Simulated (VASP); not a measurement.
A run of VASP 6.6.1:

File INCAR:

```
SYSTEM = TiN
PREC = Accurate ; ENCUT = 600
EDIFF = 1E-6 ; ISMEAR = -1
SIGMA = 0.003 ; LREAL = .FALSE.
LASPH = .TRUE. ; NELM = 200
ALGO = Normal ; ISIF = 2
LWAVE = .FALSE. ; LCHARG = .TRUE.
ISPIN = 2 ; MAGMOM = 1 0
LORBIT = 11 ; LMAXMIX = 4
GGA = PS ; LELF = .TRUE.
LVHAR = .TRUE. ; NBANDS = 20
GGA_COMPAT = .FALSE.
```

KPOINTS

```
regular mesh
0
G
  9 9 9
  0 0 0
```

POSCAR

```
TiN
1.0
    0.0000000000      2.1190000000      2.1190000000
    2.1190000000      0.0000000000      2.1190000000
    2.1190000000      2.1190000000      0.0000000000
Ti N
1 1
Direct
    0.0000000000      0.0000000000      0.0000000000
    0.5000000000      0.5000000000      0.5000000000
```

Potentials or basis: VASP PAW PBE potentials, release 64 (Ti_sv, N).

Command:

```console
$ cat potpaw_PBE.64/Ti_sv/POTCAR potpaw_PBE.64/N/POTCAR > POTCAR
$ mpirun -np 1 vasp_std > vasp.out
```

Hardware: 1 thread of Intel Xeon 8481C, on a shared host.

Q: Estimate the wall time of this run.

A: Run time: 24 s on 1 thread of Intel Xeon 8481C, with other jobs on the host, peak memory 0.16 GiB. Counts: scf iterations 15, k points 35.
